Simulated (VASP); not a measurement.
# Rb (Fm-3m) in VASP: single point with r2SCAN

Aim: the single point of Rb with r2SCAN.

All numbers are computed with VASP 6.6.1; they aren't measurements. Logs are shortened: lines on timing, memory, paths and dates and some standing lists are left out, and cuts for length are marked.

## (1) The cell of the first run

Symmetry: Fm-3m, No. 225, cubic system. Conventional cell: a = 7.280 Å, b = 7.280 Å, c = 7.280 Å, α = 90.00°, β = 90.00°, γ = 90.00°.

This isn't the form of Rb at room conditions, which is bcc.

## (2) Single point, r2SCAN

The input, POSCAR:

```
Rb
1.0
    0.0000000000      3.6398846700      3.6398846700
    3.6398846700      0.0000000000      3.6398846700
    3.6398846700      3.6398846700      0.0000000000
Rb
1
Direct
    0.0000000000      0.0000000000      0.0000000000
```

The input, INCAR.step1:

```
SYSTEM = Rb
  PREC = Accurate
  ENCUT = 550
  ISMEAR = -1
  SIGMA = 0.1
  LREAL = .False.
  LASPH = .True.
  NELM = 120
  NBANDS = 10
  GGA = PE
  ALGO = Normal
  EDIFF = 1E-5
  LWAVE = .True.
  LCHARG = .False.
  GGA_COMPAT = .False.
```

The input, INCAR.step2:

```
SYSTEM = Rb
  PREC = Accurate
  ENCUT = 550
  EDIFF = 1E-6
  ISMEAR = -1
  SIGMA = 0.1
  LREAL = .False.
  LASPH = .True.
  NELM = 120
  ALGO = Normal
  ISIF = 2
  LWAVE = .False.
  LCHARG = .False.
  METAGGA = R2SCAN
  LMIXTAU = .True.
  NBANDS = 10
  ISTART = 1
  GGA_COMPAT = .False.
```

The input, KPOINTS:

```
Automatic mesh
0
Gamma
  4 4 4
  0 0 0
```

Potentials or basis: VASP PAW PBE potentials, release 64 (Rb_sv).

Run with:

```bash
$ cat potpaw_PBE.64/Rb_sv/POTCAR > POTCAR
$ cp INCAR.step1 INCAR
$ mpirun -np 1 vasp_std > vasp.out
$ cp INCAR.step2 INCAR
$ mpirun -np 1 vasp_std > vasp.out
```

OUTCAR:

```text
SYSTEM = Rb
   PREC = Accurate
   ENCUT = 550
   EDIFF = 1E-6
   ISMEAR = -1
   LREAL = .False.
   LASPH = .True.
   NELM = 120
   ISIF = 2
   METAGGA = R2SCAN
   ISTART = 1

 ion  position               nearest neighbor table
   1  0.000  0.000  0.000-

  LATTYP: Found a face centered cubic cell.
 ALAT       =     7.2797693400

  Lattice vectors:

 A1 = (   0.0000000000,   3.6398846700,   3.6398846700)
 A2 = (   3.6398846700,   0.0000000000,   3.6398846700)
 A3 = (   3.6398846700,   3.6398846700,   0.0000000000)

Analysis of symmetry for initial positions (statically):
=====================================================================
 Subroutine PRICEL returns:
 Original cell was already a primitive cell.

 Routine SETGRP: Setting up the symmetry group for a
 face centered cubic supercell.

 Subroutine GETGRP returns: Found 48 space group operations
 (whereof 48 operations were pure point group operations)
 out of a pool of 48 trial point group operations.

The static configuration has the point symmetry O_h .

Analysis of symmetry for dynamics (positions and initial velocities):
=====================================================================
 Subroutine PRICEL returns:
 Original cell was already a primitive cell.

 Routine SETGRP: Setting up the symmetry group for a
 face centered cubic supercell.

 Subroutine GETGRP returns: Found 48 space group operations
 (whereof 48 operations were pure point group operations)
 out of a pool of 48 trial point group operations.

The dynamic configuration has the point symmetry O_h .

 Subroutine INISYM returns: Found 48 space group operations
 (whereof 48 operations are pure point group operations),
 and found     1 'primitive' translations

----------------------------------------------------------------------------------------

                                     Primitive cell

  volume of cell :      96.4479

  direct lattice vectors                    reciprocal lattice vectors
     0.000000000  3.639884670  3.639884670    -0.137366990  0.137366990  0.137366990
     3.639884670  0.000000000  3.639884670     0.137366990 -0.137366990  0.137366990
     3.639884670  3.639884670  0.000000000     0.137366990  0.137366990 -0.137366990

  length of vectors
     5.147574266  5.147574266  5.147574266     0.237926605  0.237926605  0.237926605

  position of ions in fractional coordinates (direct lattice)
     0.000000000  0.000000000  0.000000000

  ion indices of the primitive-cell ions
   primitive index   ion index
                 1           1

----------------------------------------------------------------------------------------

 KPOINTS: Automatic mesh

Automatic generation of k-mesh.
 Grid dimensions read from file:
 generate k-points for:    4    4    4

 Generating k-lattice:

  Cartesian coordinates                     Fractional coordinates (reciprocal lattice)
    -0.034341747  0.034341747  0.034341747     0.250000000  0.000000000  0.000000000
     0.034341747 -0.034341747  0.034341747     0.000000000  0.250000000  0.000000000
     0.034341747  0.034341747 -0.034341747     0.000000000  0.000000000  0.250000000

  Length of vectors
     0.059481651  0.059481651  0.059481651

  Shift w.r.t. Gamma in fractional coordinates (k-lattice)
     0.000000000  0.000000000  0.000000000

 Subroutine IBZKPT returns following result:
 ===========================================

 Found      8 irreducible k-points:

 Following reciprocal coordinates:
            Coordinates               Weight
  0.000000  0.000000  0.000000      1.000000
  0.250000  0.000000  0.000000      8.000000
  0.500000  0.000000  0.000000      4.000000
  0.250000  0.250000  0.000000      6.000000
  0.500000  0.250000  0.000000     24.000000
 -0.250000  0.250000  0.000000     12.000000
  0.500000  0.500000  0.000000      3.000000
 -0.250000  0.500000  0.250000      6.000000
   k-points           NKPTS =      8   k-points in BZ     NKDIM =      8   number of bands    NBANDS=     10
   number of dos      NEDOS =    301   number of ions     NIONS =      1
   total plane-waves  NPLWV =  64000
   dimension x,y,z NGX =    40 NGY =   40 NGZ =   40
   dimension x,y,z NGXF=    80 NGYF=   80 NGZF=   80
   ions per type =               1
   NGX,Y,Z   is equivalent  to a cutoff of  12.92, 12.92, 12.92 a.u.
   NGXF,Y,Z  is equivalent  to a cutoff of  25.84, 25.84, 25.84 a.u.
 SYSTEM =  Rb
   PREC   = accura    normal or accurate (medium, high low for compatibility)
   ISTART =      1    job   : 0-new  1-cont  2-samecut
   ICHARG =      0    charge: 1-file 2-atom 10-const
   ISPIN  =      1    spin polarized calculation?
   LNONCOLLINEAR =      F non collinear calculations
   LSORBIT =      F    spin-orbit coupling
   LASPH  =      T    aspherical Exc in radial PAW
   ENCUT  =  550.0 eV  40.42 Ry    6.36 a.u.   9.84  9.84  9.84*2*pi/ulx,y,z
   NELM   =    120;   NELMIN=  2; NELMDL=  0     # of ELM steps
   EDIFF  = 0.1E-05   stopping-criterion for ELM
   LREAL  =      F    real-space projection
   EDIFFG = 0.1E-04   stopping-criterion for IOM
   NSW    =      0    number of steps for IOM
   IBRION =     -1    ionic relax: 0-MD 1-quasi-New 2-CG
   NFREE  =      0    steps in history (QN), initial steepest desc. (CG)
   ISIF   =      2    stress and relaxation
   ISYM   =      2    0-nonsym 1-usesym 2-fastsym
   POTIM  = 0.5000    time-step for ionic-motion
   TEBEG  =    0.0;   TEEND  =   0.0 temperature during run
   PSTRESS=    0.0 pullay stress
   NELECT =       9.0000    total number of electrons
   NUPDOWN=      -1.0000    fix difference up-down
   EMIN   =  10.00;   EMAX   =-10.00  energy-range for DOS
   EFERMI =   0.00;   METHOD = LEGACY
   ISMEAR =    -1;   SIGMA  =   0.10  broadening in eV -4-tet -1-fermi 0-gaus
   EFERMI_NEDOS =   21; number of points for ismear=-14 and -15
   IALGO  =     38    algorithm
   IMIX   =      4    mixing-type and parameters
     AMIX     =   0.40;   BMIX     =  1.00
     AMIX_MAG =   1.60;   BMIX_MAG =  1.00
  volume/ion in A,a.u.               =      96.45       650.86
  Fermi-wavevector in a.u.,A,eV,Ry     =   0.742548  1.403213  7.501953  0.551378
  Thomas-Fermi vector in A             =   1.837453
   LORBIT       =      0    0 simple, 1 ext, 2 COOP (PROOUT), +10 PAW based schemes
   METAGGA = R2SCAN    functional components
   LHFCALC =     F    Hartree Fock is set to
   AEXX    =    0.0000 exact exchange contribution
   IVDW    =     0    specifies the selected vdW correction
   LEPSILON=     F    determine dielectric tensor
   LRPA    =     F    only Hartree local field effects (RPA)
 non-spin polarized calculation
  energy-cutoff  :      550.00
  volume of cell :       96.45
 maximum number of plane-waves:      2840
   NGX = 19   NGY = 19   NGZ = 19

 number of electron       9.0000000 magnetization

 Free energy of the ion-electron system (eV)
  ---------------------------------------------------
  ext. energy  EPLUGINS =         0.00000000
  ---------------------------------------------------
  free energy    TOTEN  =       -13.89304214 eV

  energy without entropy =      -13.84699124  energy(sigma->0) =      -13.87001669

 E-fermi :   0.0324     XC(G=0):  -5.5821

 val. band max:       -0.3666022739   @ k =  -0.2500   0.2500   0.0000
 cond. band min:       0.1766163341   @ k =   0.5000   0.2500   0.0000
 fundamental gap:      0.5432186080
 Fermi energy:         0.0324215628

 k-point     1 :       0.0000    0.0000    0.0000
  band No.  band energies     occupation
      1     -30.1620      2.00000
      2     -13.6570      2.00000
      3     -13.6570      2.00000
      4     -13.6570      2.00000
      5      -2.0785      2.00000
      6       3.8994      0.00000
      7       3.8994      0.00000
      8       3.8994      0.00000
      9       5.3046      0.00000
     10       5.3046      0.00000

 k-point     2 :       0.2500    0.0000    0.0000
  band No.  band energies     occupation
      1     -30.1604      2.00000
      2     -13.6973      2.00000
      3     -13.6624      2.00000
      4     -13.6624      2.00000
      5      -1.3975      2.00000
      6       2.4224      0.00000
      7       3.9481      0.00000
      8       3.9481      0.00000
      9       5.1002      0.00000
     10       5.1002      0.00000

 k-point     3 :       0.5000    0.0000    0.0000
  band No.  band energies     occupation
      1     -30.1588      2.00000
      2     -13.7368      2.00000
      3     -13.6677      2.00000
      4     -13.6677      2.00000
      5       0.2100      0.28972
      6       0.4838      0.02167
      7       3.6596      0.00000
      8       3.6597      0.00000
      9       5.8744      0.00000
     10       5.9884      0.00000

 k-point     4 :       0.2500    0.2500    0.0000
  band No.  band energies     occupation
      1     -30.1599      2.00000
      2     -13.6956      2.00000
      3     -13.6714      2.00000
      4     -13.6714      2.00000
      5      -1.1806      1.99999
      6       2.6276      0.00000
      7       3.2824      0.00000
      8       4.0895      0.00000
      9       4.0895      0.00000
     10       5.7137      0.00000

 k-point     5 :       0.5000    0.2500    0.0000
  band No.  band energies     occupation
      1     -30.1583      2.00000
      2     -13.7229      2.00000
      3     -13.6884      2.00000
      4     -13.6768      2.00000
      5       0.1766      0.38249
      6       1.3670      0.00000
      7       2.3877      0.00000
      8       4.0402      0.00000
      9       4.4380      0.00000
     10       6.1586      0.00000

 k-point     6 :      -0.2500    0.2500    0.0000
  band No.  band energies     occupation
      1     -30.1588      2.00000
      2     -13.7141      2.00000
      3     -13.6901      2.00000
      4     -13.6678      2.00000
      5      -0.3666      1.96368
      6       1.9178      0.00000
      7       2.3223      0.00000
      8       4.0554      0.00000
      9       4.9979      0.00000
     10       5.5381      0.00000

 k-point     7 :       0.5000    0.5000    0.0000
  band No.  band energies     occupation
      1     -30.1578      2.00000
      2     -13.7319      2.00000
      3     -13.6858      2.00000
      4     -13.6858      2.00000
      5       0.6685      0.00345
      6       1.2993      0.00001
      7       1.9574      0.00000
      8       4.6307      0.00000
      9       4.6308      0.00000
     10       5.3861      0.00000

 k-point     8 :      -0.2500    0.5000    0.2500
  band No.  band energies     occupation
      1     -30.1578      2.00000
      2     -13.7089      2.00000
      3     -13.7089      2.00000
      4     -13.6865      2.00000
      5       1.1513      0.00003
      6       1.5362      0.00000
      7       1.5363      0.00000
      8       2.7832      0.00000
      9       5.7832      0.00000
     10       5.8075      0.00000

------------------------ aborting loop because EDIFF is reached ----------------------------------------

  FORCE on cell =-STRESS in cart. coord.  units (eV):
  Direction    XX          YY          ZZ          XY          YZ          ZX
  --------------------------------------------------------------------------------------
  -------------------------------------------------------------------------------------
  Total        0.0206361      0.0206361      0.0206361      0.0000000      0.0000000      0.0000000
  in kB        0.3428032      0.3428032      0.3428032      0.0000000      0.0000000      0.0000000
  external PRESSURE =       0.3428032 kB  Pullay stress =       0.0000000 kB

 VOLUME and BASIS-vectors are now :
 -----------------------------------------------------------------------------
  energy-cutoff  :      550.00
  volume of cell :       96.45
      direct lattice vectors                 reciprocal lattice vectors
     0.000000000  3.639884670  3.639884670    -0.137366990  0.137366990  0.137366990
     3.639884670  0.000000000  3.639884670     0.137366990 -0.137366990  0.137366990
     3.639884670  3.639884670  0.000000000     0.137366990  0.137366990 -0.137366990

 POSITION                                       TOTAL-FORCE (eV/Angst)
 -----------------------------------------------------------------------------------
      0.00000      0.00000      0.00000         0.000000      0.000000      0.000000
 -----------------------------------------------------------------------------------
    total drift:                               -0.000000     -0.000000     -0.000000

  FREE ENERGIE OF THE ION-ELECTRON SYSTEM (eV)
  ---------------------------------------------------
  free  energy   TOTEN  =       -13.8930421406 eV

  energy  without entropy=      -13.8469912442  energy(sigma->0) =      -13.87001669
```

Wall time 46 s (1 thread of Intel Xeon 8481C, shared host); peak memory 0.25 GiB.

Results:

- Free energy: -13.8930 eV
- Pressure: 0.0 GPa
- Band gap on the k mesh: zero (an odd number of electrons rules out a gap without spin polarisation)

Levels at points of the mesh, in eV from the Fermi level:
```csv
k point,band 2,band 3,band 4,band 5,band 6,band 7
"(0.00, 0.00, 0.00)",-13.69,-13.69,-13.69,-2.11,3.87,3.87
"(0.50, 0.00, 0.00)",-13.77,-13.70,-13.70,0.18,0.45,3.63
"(0.50, 0.50, 0.00)",-13.76,-13.72,-13.72,0.64,1.27,1.92
```

Caveat: the k points lie up to 0.37 Å⁻¹ apart, too coarse for converged energies and pressures of a metal; the PAW data sets were made with another functional, which shifts forces and pressure a little.

The gap in the log of VASP goes by the Fermi energy; the results here count the filled bands.